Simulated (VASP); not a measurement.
# Ni (I4/mmm) in VASP: single point with PBE

Aim: the single point of Ni with PBE.

Everything below comes from runs of VASP 6.6.1. Logs are shortened: lines on timing, memory, paths and dates and some standing lists are left out, and cuts for length are marked.

**1. The cell of the first run**

The structure is tetragonal, space group I4/mmm (No. 139). Conventional cell: a = 2.967 Å, b = 2.967 Å, c = 2.517 Å, α = 90.00°, β = 90.00°, γ = 90.00°. Within 3.2 Å of Ni (site symmetry 4/mmm) lie 14 Ni at 2.45 to 2.97 Å.

**2. Single point, PBE, collinear spin, ferromagnetic start**

Input file INCAR:

```
PREC = Accurate ; ENCUT = 690
EDIFF = 1E-6 ; ISMEAR = 0
SIGMA = 0.1 ; LREAL = F
LASPH = T ; NELM = 200
ALGO = Normal ; ISIF = 2
LWAVE = F ; LCHARG = F
ISPIN = 2 ; MAGMOM = 0.93
LORBIT = 11 ; LMAXMIX = 4
GGA = PE ; NBANDS = 19
GGA_COMPAT = F
```

Input file KPOINTS:

```
regular mesh
0
Gamma
  8 8 8
```

Input file POSCAR:

```
Ni
1.0
   -1.4834411909      1.4834411909      1.2586642927
    1.4834411909     -1.4834411909      1.2586642927
    1.4834411909      1.4834411909     -1.2586642927
Ni
1
Direct
    0.5000000000      0.5000000000      0.0000000000
```

Potentials or basis: VASP PAW PBE potentials, release 64 (Ni_sv_GW).

On the command line:

```
cat potpaw_PBE.64/Ni_sv_GW/POTCAR > POTCAR
mpirun -np 1 vasp_std > vasp.out
```

OUTCAR:

```text
PREC = Accurate
   ENCUT = 690
   EDIFF = 1E-6
   ISMEAR = 0
   LREAL = F
   LASPH = T
   NELM = 200
   ISIF = 2
   ISPIN = 2
   LORBIT = 11
   GGA = PE

 ion  position               nearest neighbor table
   1  0.500  0.500  0.000-

  LATTYP: Found a body centered tetragonal cell.
 ALAT       =     2.9668823818
 C/A-ratio  =     0.8484760302

  Lattice vectors:

 A1 = (  -1.4834411909,   1.4834411909,   1.2586642927)
 A2 = (   1.4834411909,  -1.4834411909,   1.2586642927)
 A3 = (   1.4834411909,   1.4834411909,  -1.2586642927)

Analysis of symmetry for initial positions (statically):
=====================================================================
 Subroutine PRICEL returns:
 Original cell was already a primitive cell.

 Routine SETGRP: Setting up the symmetry group for a
 body centered tetragonal supercell.

 Subroutine GETGRP returns: Found 16 space group operations
 (whereof 16 operations were pure point group operations)
 out of a pool of 16 trial point group operations.

The static configuration has the point symmetry D_4h.

Analysis of symmetry for dynamics (positions and initial velocities):
=====================================================================
 Subroutine PRICEL returns:
 Original cell was already a primitive cell.

 Routine SETGRP: Setting up the symmetry group for a
 body centered tetragonal supercell.

 Subroutine GETGRP returns: Found 16 space group operations
 (whereof 16 operations were pure point group operations)
 out of a pool of 16 trial point group operations.

The dynamic configuration has the point symmetry D_4h.

Analysis of structural, dynamic, and magnetic symmetry:
=====================================================================
 Subroutine PRICEL returns:
 Original cell was already a primitive cell.

 Routine SETGRP: Setting up the symmetry group for a
 body centered tetragonal supercell.

 Subroutine GETGRP returns: Found 16 space group operations
 (whereof 16 operations were pure point group operations)
 out of a pool of 16 trial point group operations.

The overall configuration has the point symmetry D_4h.

 Subroutine INISYM returns: Found 16 space group operations
 (whereof 16 operations are pure point group operations),
 and found     1 'primitive' translations

[... 103 lines left out ...]
   NELECT =      18.0000    total number of electrons
   NUPDOWN=      -1.0000    fix difference up-down
   EMIN   =  10.00;   EMAX   =-10.00  energy-range for DOS
   EFERMI =   0.00;   METHOD = LEGACY
   ISMEAR =     0;   SIGMA  =   0.10  broadening in eV -4-tet -1-fermi 0-gaus
   EFERMI_NEDOS =   21; number of points for ismear=-14 and -15
   IALGO  =     38    algorithm
   IMIX   =      4    mixing-type and parameters
     AMIX     =   0.40;   BMIX     =  1.00
     AMIX_MAG =   1.60;   BMIX_MAG =  1.00
  volume/ion in A,a.u.               =      11.08        74.77
  Fermi-wavevector in a.u.,A,eV,Ry     =   1.924548  3.636869 50.394429  3.703886
  Thomas-Fermi vector in A             =   2.958137
   LORBIT       =     11    0 simple, 1 ext, 2 COOP (PROOUT), +10 PAW based schemes
   GGA     = PE    functional components
   LHFCALC =     F    Hartree Fock is set to
   AEXX    =    0.0000 exact exchange contribution
   IVDW    =     0    specifies the selected vdW correction
   LEPSILON=     F    determine dielectric tensor
   LRPA    =     F    only Hartree local field effects (RPA)
 spin polarized calculation
 Gauss-broadening in eV      SIGMA  =   0.10
  energy-cutoff  :      690.00
  volume of cell :       11.08
 maximum number of plane-waves:       473
 NGX is ok and might be reduce to    24
   NGX = 11   NGY = 11   NGZ = 11

 number of electron      17.9999995 magnetization       0.7110414

 Free energy of the ion-electron system (eV)
  ---------------------------------------------------
  ext. energy  EPLUGINS =         0.00000000
  ---------------------------------------------------
  free energy    TOTEN  =        -6.35459512 eV

  energy without entropy =       -6.34956289  energy(sigma->0) =       -6.35207901

 E-fermi :   7.6162     XC(G=0): -13.7504

 val. band max:        7.5910193048   @ k =  -0.1250   0.3750   0.1250
 cond. band min:       7.6250340200   @ k =   0.3750   0.0000  -0.0000
 fundamental gap:      0.0340147152
 Fermi energy:         7.6161719466

 spin component 1

 k-point     1 :       0.0000    0.0000    0.0000
  band No.  band energies     occupation
      1     -96.0362      1.00000
      2     -56.4259      1.00000
      3     -56.2286      1.00000
      4     -56.2286      1.00000
      5      -1.3646      1.00000
      6       4.6264      1.00000
[... 517 lines left out ...]
     18      52.5625      0.00000
     19      53.0087      0.00000

 [... further k-points ...]

 spin component 2

 k-point     1 :       0.0000    0.0000    0.0000
  band No.  band energies     occupation
      1     -95.1072      1.00000
      2     -55.4577      1.00000
      3     -55.3512      1.00000
      4     -55.3512      1.00000
      5      -1.3797      1.00000
      6       5.5476      1.00000
[... 517 lines left out ...]
     18      52.5844      0.00000
     19      53.0928      0.00000

 [... further k-points ...]

------------------------ aborting loop because EDIFF is reached ----------------------------------------

  FORCE on cell =-STRESS in cart. coord.  units (eV):
  Direction    XX          YY          ZZ          XY          YZ          ZX
  --------------------------------------------------------------------------------------
  -------------------------------------------------------------------------------------
  Total       -0.0579785     -0.0579785     -0.0470377      0.0000000      0.0000000      0.0000000
  in kB       -8.3843056     -8.3843056     -6.8021553      0.0000000      0.0000000      0.0000000
  external PRESSURE =      -7.8569222 kB  Pullay stress =       0.0000000 kB

 VOLUME and BASIS-vectors are now :
 -----------------------------------------------------------------------------
  energy-cutoff  :      690.00
  volume of cell :       11.08
      direct lattice vectors                 reciprocal lattice vectors
    -1.483441191  1.483441191  1.258664293     0.000000000  0.337054143  0.397246512
     1.483441191 -1.483441191  1.258664293     0.337054143  0.000000000  0.397246512
     1.483441191  1.483441191 -1.258664293     0.337054143  0.337054143  0.000000000

 POSITION                                       TOTAL-FORCE (eV/Angst)
 -----------------------------------------------------------------------------------
      0.00000      0.00000      1.25866         0.000000      0.000000      0.000000
 -----------------------------------------------------------------------------------
    total drift:                               -0.000000      0.000000      0.000000

  FREE ENERGIE OF THE ION-ELECTRON SYSTEM (eV)
  ---------------------------------------------------
  free  energy   TOTEN  =        -6.3545951192 eV

  energy  without entropy=       -6.3495628909  energy(sigma->0) =       -6.35207901

 total charge

# of ion       s       p       d       f       tot
--------------------------------------------------
    1        2.239   6.281   7.812   0.005  16.337

 magnetization (x)

# of ion       s       p       d       f       tot
--------------------------------------------------
    1        0.000  -0.012   0.758  -0.000   0.746
```

Run time: 46 s. Hardware: 1 thread of AMD EPYC 9R14 (Zen 4), shared host; peak memory 0.15 GiB.

Results:

```yaml
Free_energy: -6.3546 eV
Pressure: -0.8 GPa
Net_moment: 0.71 μB per cell
Site_moments: Ni +0.75 μB
Valence_electrons_inside_the_program's_atomic_spheres: Ni 16.34
```

Levels at points of the mesh, in eV from the Fermi level:
Spin up:
```tsv
k point	band 6	band 7	band 8	band 9	band 10	band 11	band 12	band 13
(0.00, 0.00, 0.00)	-2.99	-2.10	-2.10	-1.90	-0.65	23.85	23.85	28.31
(0.50, 0.00, 0.00)	-3.65	-1.13	-0.67	-0.37	0.68	6.92	17.57	18.11
(0.50, 0.50, 0.00)	-2.63	-1.97	-1.05	-0.70	-0.39	4.94	21.77	23.46
(0.50, 0.50, 0.50)	-4.30	-0.57	-0.57	-0.41	7.43	7.43	13.70	14.27
```
Spin down:
| k point | band 6 | band 7 | band 8 | band 9 | band 10 | band 11 | band 12 | band 13 |
| --- | --- | --- | --- | --- | --- | --- | --- | --- |
| (0.00, 0.00, 0.00) | -2.07 | -1.31 | -1.31 | -1.08 | -0.12 | 23.76 | 23.76 | 28.59 |
| (0.50, 0.00, 0.00) | -2.90 | -0.57 | 0.23 | 0.63 | 0.65 | 7.31 | 17.52 | 18.21 |
| (0.50, 0.50, 0.00) | -1.89 | -1.10 | -0.75 | -0.53 | 0.49 | 5.51 | 21.67 | 23.60 |
| (0.50, 0.50, 0.50) | -3.79 | 0.30 | 0.30 | 0.68 | 7.45 | 7.45 | 13.82 | 14.32 |

Caveat: the k points lie up to 0.41 Å⁻¹ apart.
